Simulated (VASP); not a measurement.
# Cu3B (Cmmm) in VASP: single point with PBE

Aim: the single point of Cu3B with PBE.

All numbers are computed with VASP 6.6.1; they aren't measurements. Logs are shortened: lines on timing, memory, paths and dates and some standing lists are left out, and cuts for length are marked.

## 1. The cell of the first run

The typed cell holds 4 atoms: a = 4.239 Å, b = 4.239 Å, c = 3.786 Å, α = 90.00°, β = 90.00°, γ = 120.04°.

The cell was generated, and may not be a known phase.

## 2. Single point, PBE

INCAR reads:

```
SYSTEM = Cu3B
PREC = Accurate
ENCUT = 600
EDIFF = 1E-6
ISMEAR = 0
SIGMA = 0.2
LREAL = .False.
LASPH = .True.
NELM = 120
ALGO = Normal
ISIF = 2
LWAVE = .False.
LCHARG = .False.
GGA = PE
NBANDS = 26
GGA_COMPAT = .False.
```

KPOINTS reads:

```
Automatic mesh
0
Gamma
  6 6 5
  0 0 0
```

POSCAR reads:

```
Cu3B
1.0
    2.1182675633     -3.6715710482      0.0000000000
    2.1182675633      3.6715710482      0.0000000000
    0.0000000000      0.0000000000      3.7862009345
Cu B
3 1
Direct
    0.8333484213      0.1666515787      0.5000000000
    0.1666515787      0.8333484213      0.5000000000
    0.5000000000      0.5000000000      0.5000000000
    0.5000000000      0.5000000000      0.0000000000
```

Potentials or basis: VASP PAW PBE potentials, release 64 (Cu, B).

The run is started by

```bash
cat potpaw_PBE.64/Cu/POTCAR potpaw_PBE.64/B/POTCAR > POTCAR
mpirun -np 1 vasp_std > vasp.out
```

OUTCAR:

```text
SYSTEM = Cu3B
   PREC = Accurate
   ENCUT = 600
   EDIFF = 1E-6
   ISMEAR = 0
   LREAL = .False.
   LASPH = .True.
   NELM = 120
   ISIF = 2
   GGA = PE

 ion  position               nearest neighbor table
   1  0.833  0.167  0.500-   3 2.45   3 2.45   2 2.45   2 2.45   2 2.45   3 2.45
   2  0.167  0.833  0.500-   3 2.45   3 2.45   1 2.45   1 2.45   1 2.45   3 2.45
   3  0.500  0.500  0.500-   4 1.89   4 1.89   2 2.45   1 2.45   2 2.45   1 2.45   1 2.45   2 2.45

   4  0.500  0.500  0.000-   3 1.89   3 1.89

  LATTYP: Found a base centered orthorhombic cell.
 ALAT       =     4.2365351266
 B/A-ratio  =     1.7332895578
 C/A-ratio  =     0.8937022405

  Lattice vectors:

 A1 = (   2.1182675633,  -3.6715710482,   0.0000000000)
 A2 = (   2.1182675633,   3.6715710482,   0.0000000000)
 A3 = (   0.0000000000,   0.0000000000,   3.7862009345)

Analysis of symmetry for initial positions (statically):
=====================================================================
 Subroutine PRICEL returns:
 Original cell was already a primitive cell.

 Routine SETGRP: Setting up the symmetry group for a
 base centered orthorhombic supercell.

 Subroutine GETGRP returns: Found  8 space group operations
 (whereof  8 operations were pure point group operations)
 out of a pool of  8 trial point group operations.

The static configuration has the point symmetry D_2h.

Analysis of symmetry for dynamics (positions and initial velocities):
=====================================================================
 Subroutine PRICEL returns:
 Original cell was already a primitive cell.

 Routine SETGRP: Setting up the symmetry group for a
 base centered orthorhombic supercell.

 Subroutine GETGRP returns: Found  8 space group operations
 (whereof  8 operations were pure point group operations)
 out of a pool of  8 trial point group operations.

The dynamic configuration has the point symmetry D_2h.

 Subroutine INISYM returns: Found  8 space group operations
 (whereof  8 operations are pure point group operations),
 and found     1 'primitive' translations

----------------------------------------------------------------------------------------

                                     Primitive cell

  volume of cell :      58.8934

  direct lattice vectors                    reciprocal lattice vectors
     2.118267563 -3.671571048  0.000000000     0.236041947 -0.136181486  0.000000000
     2.118267563  3.671571048  0.000000000     0.236041947  0.136181486  0.000000000
     0.000000000  0.000000000  3.786200935     0.000000000  0.000000000  0.264116991

  length of vectors
     4.238807784  4.238807784  3.786200935     0.272509078  0.272509078  0.264116991

  position of ions in fractional coordinates (direct lattice)
     0.833348421  0.166651579  0.500000000
     0.166651579  0.833348421  0.500000000
     0.500000000  0.500000000  0.500000000
     0.500000000  0.500000000  0.000000000

  ion indices of the primitive-cell ions
   primitive index   ion index
                 1           1
                 2           2
                 3           3
                 4           4

----------------------------------------------------------------------------------------

 KPOINTS: Automatic mesh

Automatic generation of k-mesh.
 Grid dimensions read from file:
 generate k-points for:    6    6    5

 Generating k-lattice:

  Cartesian coordinates                     Fractional coordinates (reciprocal lattice)
     0.039340325 -0.022696914  0.000000000     0.166666667  0.000000000  0.000000000
     0.039340325  0.022696914  0.000000000     0.000000000  0.166666667  0.000000000
     0.000000000  0.000000000  0.052823398     0.000000000  0.000000000  0.200000000

  Length of vectors
     0.045418180  0.045418180  0.052823398

  Shift w.r.t. Gamma in fractional coordinates (k-lattice)
     0.000000000  0.000000000  0.000000000

 Subroutine IBZKPT returns following result:
 ===========================================

 Found     39 irreducible k-points:

 Following reciprocal coordinates:
            Coordinates               Weight
  0.000000  0.000000  0.000000      1.000000
  0.166667  0.000000  0.000000      4.000000
  0.333333  0.000000  0.000000      4.000000
  0.500000  0.000000  0.000000      2.000000
  0.166667  0.166667  0.000000      2.000000
  0.333333  0.166667  0.000000      4.000000
[... 16 lines left out ...]
  0.333333  0.333333  0.200000      4.000000
  0.500000  0.333333  0.200000      8.000000
 [... further k-points ...]
   k-points           NKPTS =     39   k-points in BZ     NKDIM =     39   number of bands    NBANDS=     26
   number of dos      NEDOS =    301   number of ions     NIONS =      4
   total plane-waves  NPLWV =  38880
   dimension x,y,z NGX =    36 NGY =   36 NGZ =   30
   dimension x,y,z NGXF=    72 NGYF=   72 NGZF=   60
   ions per type =               3   1
   NGX,Y,Z   is equivalent  to a cutoff of  14.12, 14.12, 13.17 a.u.
   NGXF,Y,Z  is equivalent  to a cutoff of  28.24, 28.24, 26.35 a.u.
 SYSTEM =  Cu3B
   PREC   = accura    normal or accurate (medium, high low for compatibility)
   ISTART =      0    job   : 0-new  1-cont  2-samecut
   ICHARG =      2    charge: 1-file 2-atom 10-const
   ISPIN  =      1    spin polarized calculation?
   LNONCOLLINEAR =      F non collinear calculations
   LSORBIT =      F    spin-orbit coupling
   LASPH  =      T    aspherical Exc in radial PAW
   ENCUT  =  600.0 eV  44.10 Ry    6.64 a.u.   8.47  8.47  7.56*2*pi/ulx,y,z
   NELM   =    120;   NELMIN=  2; NELMDL= -5     # of ELM steps
   EDIFF  = 0.1E-05   stopping-criterion for ELM
   LREAL  =      F    real-space projection
   EDIFFG = 0.1E-04   stopping-criterion for IOM
   NSW    =      0    number of steps for IOM
   IBRION =     -1    ionic relax: 0-MD 1-quasi-New 2-CG
   NFREE  =      0    steps in history (QN), initial steepest desc. (CG)
   ISIF   =      2    stress and relaxation
   ISYM   =      2    0-nonsym 1-usesym 2-fastsym
   POTIM  = 0.5000    time-step for ionic-motion
   TEBEG  =    0.0;   TEEND  =   0.0 temperature during run
   PSTRESS=    0.0 pullay stress
   NELECT =      36.0000    total number of electrons
   NUPDOWN=      -1.0000    fix difference up-down
   EMIN   =  10.00;   EMAX   =-10.00  energy-range for DOS
   EFERMI =   0.00;   METHOD = LEGACY
   ISMEAR =     0;   SIGMA  =   0.20  broadening in eV -4-tet -1-fermi 0-gaus
   EFERMI_NEDOS =   21; number of points for ismear=-14 and -15
   IALGO  =     38    algorithm
   IMIX   =      4    mixing-type and parameters
     AMIX     =   0.40;   BMIX     =  1.00
     AMIX_MAG =   1.60;   BMIX_MAG =  1.00
  volume/ion in A,a.u.               =      14.72        99.36
  Fermi-wavevector in a.u.,A,eV,Ry     =   1.389377  2.625542 26.264268  1.930369
  Thomas-Fermi vector in A             =   2.513414
   LORBIT       =      0    0 simple, 1 ext, 2 COOP (PROOUT), +10 PAW based schemes
   GGA     = PE    functional components
   LHFCALC =     F    Hartree Fock is set to
   AEXX    =    0.0000 exact exchange contribution
   IVDW    =     0    specifies the selected vdW correction
   LEPSILON=     F    determine dielectric tensor
   LRPA    =     F    only Hartree local field effects (RPA)
 non-spin polarized calculation
 Gauss-broadening in eV      SIGMA  =   0.20
  energy-cutoff  :      600.00
  volume of cell :       58.89
 maximum number of plane-waves:      2019
 NGX is ok and might be reduce to    36

 number of electron      35.9999983 magnetization

 Free energy of the ion-electron system (eV)
  ---------------------------------------------------
  ext. energy  EPLUGINS =         0.00000000
  ---------------------------------------------------
  free energy    TOTEN  =       -14.28700196 eV

  energy without entropy =      -14.24925071  energy(sigma->0) =      -14.26812634

 E-fermi :   4.0988     XC(G=0): -10.6463

 val. band max:        4.0548457053   @ k =   0.1667   0.1667   0.0000
 cond. band min:       4.1793269408   @ k =  -0.3333   0.3333   0.0000
 fundamental gap:      0.1244812355
 Fermi energy:         4.0988066068

 k-point     1 :       0.0000    0.0000    0.0000
  band No.  band energies     occupation
      1      -4.9121      2.00000
      2      -1.4378      2.00000
      3       0.1682      2.00000
      4       0.1690      2.00000
      5       0.2673      2.00000
      6       0.2682      2.00000
[... 18 lines left out ...]
     25      11.8295      0.00000
     26      13.6696      0.00000

 k-point     2 :       0.1667    0.0000    0.0000
  band No.  band energies     occupation
      1      -4.6880      2.00000
      2      -1.3618      2.00000
      3       0.0530      2.00000
      4       0.1341      2.00000
      5       0.1489      2.00000
      6       0.2074      2.00000
[... 18 lines left out ...]
     25      12.4905      0.00000
     26      13.8623      0.00000

 k-point     3 :       0.3333    0.0000    0.0000
  band No.  band energies     occupation
      1      -4.1429      2.00000
      2      -1.1499      2.00000
      3      -0.3387      2.00000
      4       0.0690      2.00000
      5       0.1289      2.00000
      6       0.1667      2.00000
[... 18 lines left out ...]
     25      13.6358      0.00000
     26      15.0245      0.00000

 k-point     4 :       0.5000    0.0000    0.0000
  band No.  band energies     occupation
      1      -3.7895      2.00000
      2      -0.8216      2.00000
      3      -0.5366      2.00000
      4      -0.4385      2.00000
      5       0.0382      2.00000
      6       0.1285      2.00000
[... 18 lines left out ...]
     25      14.2452      0.00000
     26      15.0880      0.00000

 k-point     5 :       0.1667    0.1667    0.0000
  band No.  band energies     occupation
      1      -4.2992      2.00000
      2      -1.2204      2.00000
      3      -0.1652      2.00000
      4      -0.0499      2.00000
      5       0.0956      2.00000
      6       0.1221      2.00000
[... 18 lines left out ...]
     25      12.5682      0.00000
     26      14.9013      0.00000

 k-point     6 :       0.3333    0.1667    0.0000
  band No.  band energies     occupation
      1      -3.8182      2.00000
      2      -0.9253      2.00000
      3      -0.4688      2.00000
      4      -0.3279      2.00000
      5       0.0601      2.00000
      6       0.1130      2.00000
[... 427 lines left out ...]
 k-point    21 :      -0.3333    0.1667    0.2000
  band No.  band energies     occupation
      1      -3.9178      2.00000
      2      -1.1702      2.00000
      3      -0.1714      2.00000
      4      -0.1618      2.00000
      5      -0.1065      2.00000
      6       0.0226      2.00000
[... 18 lines left out ...]
     25      13.0290      0.00000
     26      14.6582      0.00000

 k-point    22 :      -0.1667    0.1667    0.2000
  band No.  band energies     occupation
      1      -4.2987      2.00000
      2      -1.3453      2.00000
      3      -0.0715      2.00000
      4      -0.0614      2.00000
      5       0.0730      2.00000
      6       0.2215      2.00000
[... 18 lines left out ...]
     25      12.9607      0.00000
     26      13.4394      0.00000

 k-point    23 :       0.3333    0.3333    0.2000
  band No.  band energies     occupation
      1      -3.3050      2.00000
      2      -0.6172      2.00000
      3      -0.6165      2.00000
      4      -0.4402      2.00000
      5      -0.1504      2.00000
      6      -0.1501      2.00000
[... 18 lines left out ...]
     25      14.9897      0.00000
     26      15.2821      0.00000

 k-point    24 :       0.5000    0.3333    0.2000
  band No.  band energies     occupation
      1      -3.4566      2.00000
      2      -0.8461      2.00000
      3      -0.4512      2.00000
      4      -0.3711      2.00000
      5      -0.1675      2.00000
      6      -0.0563      2.00000
[... 18 lines left out ...]
     25      13.9144      0.00000
     26      15.1003      0.00000

 [... further k-points ...]

------------------------ aborting loop because EDIFF is reached ----------------------------------------

  FORCE on cell =-STRESS in cart. coord.  units (eV):
  Direction    XX          YY          ZZ          XY          YZ          ZX
  --------------------------------------------------------------------------------------
  -------------------------------------------------------------------------------------
  Total        0.0987776      0.0731875      0.1001452     -0.0000000      0.0000000      0.0000000
  in kB        2.6872159      1.9910444      2.7244225     -0.0000000      0.0000000      0.0000000
  external PRESSURE =       2.4675610 kB  Pullay stress =       0.0000000 kB

 VOLUME and BASIS-vectors are now :
 -----------------------------------------------------------------------------
  energy-cutoff  :      600.00
  volume of cell :       58.89
      direct lattice vectors                 reciprocal lattice vectors
     2.118267563 -3.671571048  0.000000000     0.236041947 -0.136181486  0.000000000
     2.118267563  3.671571048  0.000000000     0.236041947  0.136181486  0.000000000
     0.000000000  0.000000000  3.786200935     0.000000000  0.000000000  0.264116991

 POSITION                                       TOTAL-FORCE (eV/Angst)
 -----------------------------------------------------------------------------------
      2.11827     -2.44782      1.89310         0.000000      0.001046     -0.000000
      2.11827      2.44782      1.89310         0.000000     -0.001046      0.000000
      2.11827      0.00000      1.89310        -0.000000      0.000000     -0.000000
      2.11827      0.00000      0.00000         0.000000      0.000000     -0.000000
 -----------------------------------------------------------------------------------
    total drift:                                0.000000     -0.000000      0.000000

  FREE ENERGIE OF THE ION-ELECTRON SYSTEM (eV)
  ---------------------------------------------------
  free  energy   TOTEN  =       -14.2870019600 eV

  energy  without entropy=      -14.2492507101  energy(sigma->0) =      -14.26812634
```

Wall time 74 s (1 thread of Intel Xeon 8481C, shared host); peak memory 0.22 GiB.

Results:

| Item | Value |
| --- | --- |
| Free energy | -14.2870 eV |
| Pressure | 0.2 GPa |
| Band gap on the k mesh | zero (bands 18 and 19 overlap by 3.90 eV) |

Levels at points of the mesh, in eV from the Fermi level:
```csv
k point,band 16,band 17,band 18,band 19,band 20,band 21
"(0.00, 0.00, 0.00)",-1.57,-0.91,1.24,1.24,1.68,5.27
"(0.50, 0.00, 0.00)",-1.42,-1.26,-1.02,0.30,2.31,4.39
"(0.50, 0.50, 0.00)",-1.42,-1.26,-1.01,0.30,2.32,4.39
```

The gap in the log of VASP goes by the Fermi energy; the results here count the filled bands.